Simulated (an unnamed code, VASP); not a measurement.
**One calculation of MgO, two programs**

The input INCAR:

```
PREC = Accurate
ENCUT = 840
EDIFF = 1E-6
ISMEAR = 0
SIGMA = 0.02
LREAL = False
LASPH = True
NELM = 120
ALGO = Normal
ISIF = 2
LWAVE = False
LCHARG = False
NBANDS = 15
GGA_COMPAT = False
```

KPOINTS

```
regular mesh
0
Gamma
  8 8 8
```

Contents of POSCAR:

```
MgO
1.0
    0.0000000000      2.3063300250      2.3063300250
    2.3063300250      0.0000000000      2.3063300250
    2.3063300250      2.3063300250      0.0000000000
Mg O
1 1
Direct
    0.0000000000      0.0000000000      0.0000000000
    0.2500000000      0.2500000000      0.2500000000
```

Input for the unnamed code:

```yaml
crystal:
  lattice:
    - [0.0, 2.306330025, 2.306330025]
    - [2.306330025, 0.0, 2.306330025]
    - [2.306330025, 2.306330025, 0.0]
  atoms:
    - { symbol: Mg, position: [0.0, 0.0, 0.0] }
    - { symbol: O, position: [0.25, 0.25, 0.25] }
kpoints:
  mp_grid: { grid: [8, 8, 8] }
hamiltonian:
  xc: lda
scf:
  occupations: { method: gaussian, width: 0.02 }
  convergence: { dr2_threshold: 1.0e-11 }
output:
  forces: true
  eigenvalues: true
  stress: true
```

Alike in both runs: task single point; functional LDA; k mesh 8 × 8 × 8; occupations gaussian, width 0.02 eV; no spin polarisation.

|  | VASP | unnamed code |
| --- | --- | --- |
| version | VASP 6.6.1 | unnamed code |
| potentials or method | VASP PAW LDA potentials, release 64 (Mg_sv, O) | scalar-relativistic, plane waves, PAW |
| plane-wave cutoff (eV) | 840 | 420 |
| valence electrons in the cell | 16 | 16 |

```tsv
	VASP	unnamed code	unnamed code less VASP
gap on the k mesh at the Fermi level (eV)	3.38	3.37	-0.007
pressure (GPa)	-6.8	-7.1	-0.35
```

LDA's correlation is that of Perdew and Zunger in VASP and of Perdew and Wang (1992) in the unnamed code.

Cost of the runs:

- unnamed code: 1.8 s of wall time on 1 thread (processor not recorded), started by `dft run input.yaml --threads 1 --pin off --max-ram 1331MiB --backend cpu --events-out ev --progress --plain --runs-dir out`.

Each time is that of a single run on a shared host, so it is rough. A run may also have computed things that aren't shown. The unnamed code was a development build. These times show the scale of the cost.
